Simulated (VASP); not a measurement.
# Ag (I4/mmm) in VASP: single point with LDA

Aim: the single point of Ag with LDA.

Program: VASP 6.6.1. These are calculated values, not measurements. Logs are shortened: lines on timing, memory, paths and dates and some standing lists are left out, and cuts for length are marked.

## (1) The cell of the first run

It takes space group I4/mmm (No. 139, tetragonal). The conventional cell has a = 4.218 Å, b = 4.218 Å, c = 7.337 Å, α = 90.00°, β = 90.00°, γ = 90.00°. Ag (site symmetry 4/mmm) has 12 Ag at 4.22 to 4.73 Å within 5.5 Å.

## (2) Single point, LDA

INCAR reads:

```
SYSTEM = Ag
ALGO = Normal
EDIFF = 1E-6
ENCUT = 500
GGA_COMPAT = .FALSE.
ISIF = 2
ISMEAR = 1
LASPH = .TRUE.
LCHARG = .FALSE.
LREAL = .FALSE.
LWAVE = .FALSE.
NBANDS = 12
NELM = 120
PREC = Accurate
SIGMA = 0.05
```

KPOINTS reads:

```
k-points
0
G
  8 8 8
  0 0 0
```

POSCAR reads:

```
Ag
1.0
   -2.1091250000      2.1091250000      3.6685840000
    2.1091250000     -2.1091250000      3.6685840000
    2.1091250000      2.1091250000     -3.6685840000
Ag
1
Direct
    0.0000000000      0.0000000000      0.0000000000
```

Potentials or basis: VASP PAW LDA potentials, release 64 (Ag).

Run with:

```bash
$ cat potpaw_LDA.64/Ag/POTCAR > POTCAR
$ mpirun -np 1 vasp_std > vasp.out
```

OUTCAR:

```text
SYSTEM = Ag
   EDIFF = 1E-6
   ENCUT = 500
   ISIF = 2
   ISMEAR = 1
   LASPH = .TRUE.
   LREAL = .FALSE.
   NELM = 120
   PREC = Accurate

 ion  position               nearest neighbor table
   1  0.000  0.000  0.000-

  LATTYP: Found a body centered tetragonal cell.
 ALAT       =     4.2182500000
 C/A-ratio  =     1.7393867125

  Lattice vectors:

 A1 = (  -2.1091250000,   2.1091250000,   3.6685840000)
 A2 = (   2.1091250000,  -2.1091250000,   3.6685840000)
 A3 = (   2.1091250000,   2.1091250000,  -3.6685840000)

Analysis of symmetry for initial positions (statically):
=====================================================================
 Subroutine PRICEL returns:
 Original cell was already a primitive cell.

 Routine SETGRP: Setting up the symmetry group for a
 body centered tetragonal supercell.

 Subroutine GETGRP returns: Found 16 space group operations
 (whereof 16 operations were pure point group operations)
 out of a pool of 16 trial point group operations.

The static configuration has the point symmetry D_4h.

Analysis of symmetry for dynamics (positions and initial velocities):
=====================================================================
 Subroutine PRICEL returns:
 Original cell was already a primitive cell.

 Routine SETGRP: Setting up the symmetry group for a
 body centered tetragonal supercell.

 Subroutine GETGRP returns: Found 16 space group operations
 (whereof 16 operations were pure point group operations)
 out of a pool of 16 trial point group operations.

The dynamic configuration has the point symmetry D_4h.

 Subroutine INISYM returns: Found 16 space group operations
 (whereof 16 operations are pure point group operations),
 and found     1 'primitive' translations

----------------------------------------------------------------------------------------

                                     Primitive cell

  volume of cell :      65.2774

  direct lattice vectors                    reciprocal lattice vectors
    -2.109125000  2.109125000  3.668584000     0.000000000  0.237065134  0.136292368
     2.109125000 -2.109125000  3.668584000     0.237065134  0.000000000  0.136292368
     2.109125000  2.109125000 -3.668584000     0.237065134  0.237065134  0.000000000

  length of vectors
     4.728141823  4.728141823  4.728141823     0.273451069  0.273451069  0.335260727

  position of ions in fractional coordinates (direct lattice)
     0.000000000  0.000000000  0.000000000

  ion indices of the primitive-cell ions
   primitive index   ion index
                 1           1

----------------------------------------------------------------------------------------

 KPOINTS: k-points

Automatic generation of k-mesh.
 Grid dimensions read from file:
 generate k-points for:    8    8    8

 Generating k-lattice:

  Cartesian coordinates                     Fractional coordinates (reciprocal lattice)
     0.000000000  0.029633142  0.017036546     0.125000000  0.000000000 -0.000000000
     0.029633142  0.000000000  0.017036546     0.000000000  0.125000000 -0.000000000
     0.029633142  0.029633142  0.000000000     0.000000000  0.000000000  0.125000000

  Length of vectors
     0.034181384  0.034181384  0.041907591

  Shift w.r.t. Gamma in fractional coordinates (k-lattice)
     0.000000000  0.000000000  0.000000000

 Subroutine IBZKPT returns following result:
 ===========================================

 Found     59 irreducible k-points:

 Following reciprocal coordinates:
            Coordinates               Weight
  0.000000  0.000000  0.000000      1.000000
  0.125000  0.000000  0.000000      8.000000
  0.250000  0.000000  0.000000      8.000000
  0.375000 -0.000000  0.000000      8.000000
  0.500000  0.000000  0.000000      4.000000
  0.125000  0.125000  0.000000      8.000000
[... 16 lines left out ...]
  0.250000  0.125000  0.125000     16.000000
  0.375000  0.125000  0.125000      8.000000
 [... further k-points ...]
   k-points           NKPTS =     59   k-points in BZ     NKDIM =     59   number of bands    NBANDS=     12
   number of dos      NEDOS =    301   number of ions     NIONS =      1
   total plane-waves  NPLWV =  46656
   dimension x,y,z NGX =    36 NGY =   36 NGZ =   36
   dimension x,y,z NGXF=    72 NGYF=   72 NGZF=   72
   ions per type =               1
   NGX,Y,Z   is equivalent  to a cutoff of  12.66, 12.66, 12.66 a.u.
   NGXF,Y,Z  is equivalent  to a cutoff of  25.32, 25.32, 25.32 a.u.
 SYSTEM =  Ag
   PREC   = accura    normal or accurate (medium, high low for compatibility)
   ISTART =      0    job   : 0-new  1-cont  2-samecut
   ICHARG =      2    charge: 1-file 2-atom 10-const
   ISPIN  =      1    spin polarized calculation?
   LNONCOLLINEAR =      F non collinear calculations
   LSORBIT =      F    spin-orbit coupling
   LASPH  =      T    aspherical Exc in radial PAW
   ENCUT  =  500.0 eV  36.75 Ry    6.06 a.u.   8.62  8.62  8.62*2*pi/ulx,y,z
   NELM   =    120;   NELMIN=  2; NELMDL= -5     # of ELM steps
   EDIFF  = 0.1E-05   stopping-criterion for ELM
   LREAL  =      F    real-space projection
   EDIFFG = 0.1E-04   stopping-criterion for IOM
   NSW    =      0    number of steps for IOM
   IBRION =     -1    ionic relax: 0-MD 1-quasi-New 2-CG
   NFREE  =      0    steps in history (QN), initial steepest desc. (CG)
   ISIF   =      2    stress and relaxation
   ISYM   =      2    0-nonsym 1-usesym 2-fastsym
   POTIM  = 0.5000    time-step for ionic-motion
   TEBEG  =    0.0;   TEEND  =   0.0 temperature during run
   PSTRESS=    0.0 pullay stress
   NELECT =      11.0000    total number of electrons
   NUPDOWN=      -1.0000    fix difference up-down
   EMIN   =  10.00;   EMAX   =-10.00  energy-range for DOS
   EFERMI =   0.00;   METHOD = LEGACY
   ISMEAR =     1;   SIGMA  =   0.05  broadening in eV -4-tet -1-fermi 0-gaus
   EFERMI_NEDOS =   21; number of points for ismear=-14 and -15
   IALGO  =     38    algorithm
   IMIX   =      4    mixing-type and parameters
     AMIX     =   0.40;   BMIX     =  1.00
     AMIX_MAG =   1.60;   BMIX_MAG =  1.00
  volume/ion in A,a.u.               =      65.28       440.51
  Fermi-wavevector in a.u.,A,eV,Ry     =   0.904242  1.708770 11.124853  0.817654
  Thomas-Fermi vector in A             =   2.027665
   LORBIT       =      0    0 simple, 1 ext, 2 COOP (PROOUT), +10 PAW based schemes
   GGA     = CA    functional components
   LHFCALC =     F    Hartree Fock is set to
   AEXX    =    0.0000 exact exchange contribution
   IVDW    =     0    specifies the selected vdW correction
   LEPSILON=     F    determine dielectric tensor
   LRPA    =     F    only Hartree local field effects (RPA)
 non-spin polarized calculation
 Methfessel and Paxton  Order N= 1 SIGMA  =   0.05
  energy-cutoff  :      500.00
  volume of cell :       65.28
 maximum number of plane-waves:      1674
 NGX is ok and might be reduce to    36

 number of electron      11.0000004 magnetization

 Free energy of the ion-electron system (eV)
  ---------------------------------------------------
  ext. energy  EPLUGINS =         0.00000000
  ---------------------------------------------------
  free energy    TOTEN  =        -0.89380213 eV

  energy without entropy =       -0.89394269  energy(sigma->0) =       -0.89384899

 E-fermi :  -1.4431     XC(G=0):  -6.3917

 val. band max:       -1.4775284184   @ k =   0.2500   0.1250   0.1250
 cond. band min:      -1.4258449802   @ k =  -0.1250   0.5000   0.1250
 fundamental gap:      0.0516834381
 Fermi energy:        -1.4431331087

 k-point     1 :       0.0000    0.0000    0.0000
  band No.  band energies     occupation
      1      -4.6527      2.00000
      2      -4.5592      2.00000
      3      -4.5207      2.00000
      4      -4.5207      2.00000
      5      -4.4528      2.00000
      6      -3.5123      2.00000
      7       6.4706      0.00000
      8       6.9350      0.00000
      9       6.9350      0.00000
     10       9.0557      0.00000
     11       9.5768      0.00000
     12       9.8471      0.00000

 k-point     2 :       0.1250    0.0000    0.0000
  band No.  band energies     occupation
      1      -4.6389      2.00000
      2      -4.5526      2.00000
      3      -4.5259      2.00000
      4      -4.5137      2.00000
      5      -4.4607      2.00000
      6      -3.3381      2.00000
      7       5.3861      0.00000
      8       6.2042      0.00000
      9       6.9100      0.00000
     10       8.4595      0.00000
     11       9.2813      0.00000
     12       9.9153      0.00000

 k-point     3 :       0.2500    0.0000    0.0000
  band No.  band energies     occupation
      1      -4.6224      2.00000
      2      -4.5653      2.00000
      3      -4.5045      2.00000
      4      -4.4991      2.00000
      5      -4.4719      2.00000
      6      -2.8103      2.00000
      7       3.2960      0.00000
      8       5.5031      0.00000
      9       6.8902      0.00000
     10       7.6231      0.00000
     11       9.0348      0.00000
     12      11.1345      0.00000

 k-point     4 :       0.3750   -0.0000    0.0000
  band No.  band energies     occupation
      1      -4.6192      2.00000
      2      -4.5942      2.00000
      3      -4.5164      2.00000
      4      -4.4617      2.00000
      5      -4.4471      2.00000
      6      -1.9659      2.00000
      7       1.4276      0.00000
      8       4.9839      0.00000
      9       6.9240      0.00000
     10       7.1565      0.00000
     11       9.1103      0.00000
     12      10.3810      0.00000

 k-point     5 :       0.5000    0.0000    0.0000
  band No.  band energies     occupation
      1      -4.6202      2.00000
      2      -4.6061      2.00000
      3      -4.5243      2.00000
      4      -4.4545      2.00000
      5      -4.4236      2.00000
      6      -1.2598     -0.00000
      7       0.3728      0.00000
      8       4.7968      0.00000
      9       6.9553      0.00000
     10       7.0061      0.00000
     11       9.3375      0.00000
     12       9.8283      0.00000
[... 228 lines left out ...]
      1      -4.6394      2.00000
      2      -4.6333      2.00000
      3      -4.4712      2.00000
      4      -4.4477      2.00000
      5      -4.3744      2.00000
      6       0.0275      0.00000
      7       1.3079      0.00000
      8       3.3045      0.00000
      9       4.0653      0.00000
     10       5.3987      0.00000
     11       6.2510      0.00000
     12      12.3235      0.00000

 k-point    22 :       0.1250    0.1250    0.1250
  band No.  band energies     occupation
      1      -4.5654      2.00000
      2      -4.5374      2.00000
      3      -4.5310      2.00000
      4      -4.5212      2.00000
      5      -4.4780      2.00000
      6      -2.2926      2.00000
      7       3.5315      0.00000
      8       4.0651      0.00000
      9       5.6335      0.00000
     10       7.9440      0.00000
     11       8.0222      0.00000
     12       8.3218      0.00000

 k-point    23 :       0.2500    0.1250    0.1250
  band No.  band energies     occupation
      1      -4.5756      2.00000
      2      -4.5588      2.00000
      3      -4.5319      2.00000
      4      -4.4982      2.00000
      5      -4.4455      2.00000
      6      -1.4775      1.91116
      7       1.9369      0.00000
      8       3.9442      0.00000
      9       5.0897      0.00000
     10       7.2777      0.00000
     11       7.6466      0.00000
     12       9.2634      0.00000

 k-point    24 :       0.3750    0.1250    0.1250
  band No.  band energies     occupation
      1      -4.5838      2.00000
      2      -4.5704      2.00000
      3      -4.5159      2.00000
      4      -4.5083      2.00000
      5      -4.4224      2.00000
      6      -0.8228     -0.00000
      7       0.9486      0.00000
      8       4.1364      0.00000
      9       4.6771      0.00000
     10       7.0188      0.00000
     11       7.4892      0.00000
     12      10.8932      0.00000

 [... further k-points ...]

------------------------ aborting loop because EDIFF is reached ----------------------------------------

  FORCE on cell =-STRESS in cart. coord.  units (eV):
  Direction    XX          YY          ZZ          XY          YZ          ZX
  --------------------------------------------------------------------------------------
  -------------------------------------------------------------------------------------
  Total       -1.5585351     -1.5585351     -1.0960871      0.0000000      0.0000000      0.0000000
  in kB      -38.2528750    -38.2528750    -26.9024954      0.0000000      0.0000000      0.0000000
  external PRESSURE =     -34.4694152 kB  Pullay stress =       0.0000000 kB

 VOLUME and BASIS-vectors are now :
 -----------------------------------------------------------------------------
  energy-cutoff  :      500.00
  volume of cell :       65.28
      direct lattice vectors                 reciprocal lattice vectors
    -2.109125000  2.109125000  3.668584000     0.000000000  0.237065134  0.136292368
     2.109125000 -2.109125000  3.668584000     0.237065134  0.000000000  0.136292368
     2.109125000  2.109125000 -3.668584000     0.237065134  0.237065134  0.000000000

 POSITION                                       TOTAL-FORCE (eV/Angst)
 -----------------------------------------------------------------------------------
      0.00000      0.00000      0.00000         0.000000      0.000000      0.000000
 -----------------------------------------------------------------------------------
    total drift:                               -0.000000      0.000000      0.000000

  FREE ENERGIE OF THE ION-ELECTRON SYSTEM (eV)
  ---------------------------------------------------
  free  energy   TOTEN  =        -0.8938021327 eV

  energy  without entropy=       -0.8939426940  energy(sigma->0) =       -0.89384899
```

It took 26 s on 1 thread of Intel Xeon 8481C, shared host; peak memory 0.19 GiB.

What came out:

```
Free energy            : -0.8938 eV
Pressure               : -3.4 GPa
Band gap on the k mesh : zero (an odd number of electrons rules out a gap without spin polarisation)
```

Stress tensor (GPa, compression positive):
```
-3.83  0.00  0.00
 0.00 -3.83  0.00
 0.00  0.00 -2.69
```

Levels at points of the mesh, in eV from the Fermi level:
```tsv
k point	band 2	band 3	band 4	band 5	band 6	band 7	band 8	band 9	band 10	band 11
(0.00, 0.00, 0.00)	-3.12	-3.08	-3.08	-3.01	-2.07	7.91	8.38	8.38	10.50	11.02
(0.50, 0.00, 0.00)	-3.16	-3.08	-3.01	-2.98	0.18	1.82	6.24	8.40	8.45	10.78
(0.50, 0.50, 0.00)	-3.19	-3.03	-3.00	-2.93	1.47	2.75	4.75	5.51	6.84	7.69
(0.50, 0.50, 0.50)	-3.19	-2.99	-2.99	-2.99	0.06	1.84	6.47	6.47	8.26	8.92
```

Caveat: the cell stands under tension.

The gap in the log of VASP goes by the Fermi energy; the results here count the filled bands.